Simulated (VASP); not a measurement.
Runs of VASP 6.6.1 on Lu. The structure is that of space group Fm-3m (No. 225), or close to it. The cells are those of the table. This isn't the form of Lu at room conditions, which is hcp.

```tsv
task	cell	k mesh	cutoff (eV)	gap on the mesh (eV)	pressure (GPa)
single point	a = 3.585 Å, angles 60.0°, 1 atom	18 × 18 × 18	520	none	-3.9
relaxation of cell and atoms	relaxed from a = 3.468 Å, angles 60.0°, 1 atom	11 × 11 × 11	600	none	0.0
single point	a = 3.452 Å, angles 60.0°, 1 atom	18 × 18 × 18	520	none	0.1
single point	a = 3.308 Å, angles 60.0°, 1 atom	18 × 18 × 18	520	none	(b)
single point	a = 3.542 Å, angles 60.0°, 1 atom	18 × 18 × 18	520	none	(a)
single point	a = 3.452 Å, angles 60.0°, 1 atom	11 × 11 × 11	520	none	0.1
single point	a = 3.358 Å, angles 60.0°, 1 atom	18 × 18 × 18	520	none	4.2
single point	a = 3.406 Å, angles 60.0°, 1 atom	18 × 18 × 18	520	none	2.0
single point	a = 3.498 Å, angles 60.0°, 1 atom	18 × 18 × 18	520	none	-1.4
```

Alike in all rows: level PBE; potentials or basis VASP PAW PBE potentials, release 64 (Lu); no spin polarisation; smearing fermi-dirac 0.1 eV.

Problem. Fill in the values left out.

Solution. (a) -2.7; (b) 6.8.

Caveats: spin-orbit coupling is left out, which moves the levels of the heavy elements; the cell stands under pressure (at least some runs); the cell stands under tension (at least some runs).

A k mesh can miss the band edges, and the runs leave out spin-orbit coupling on Lu.

A gap of «none» marks levels without a gap at the run's occupations.

Wall times: PBE cell relaxation, 1.7 min; PBE single point (8 runs), 48 s to 3.3 min each. They ran on one MPI rank of virtual AMD Turin. Launch command: `mpirun -np 1 vasp_std > vasp.out`. Each time covers all that its run computed. The hosts were shared with other jobs, which can slow a run.
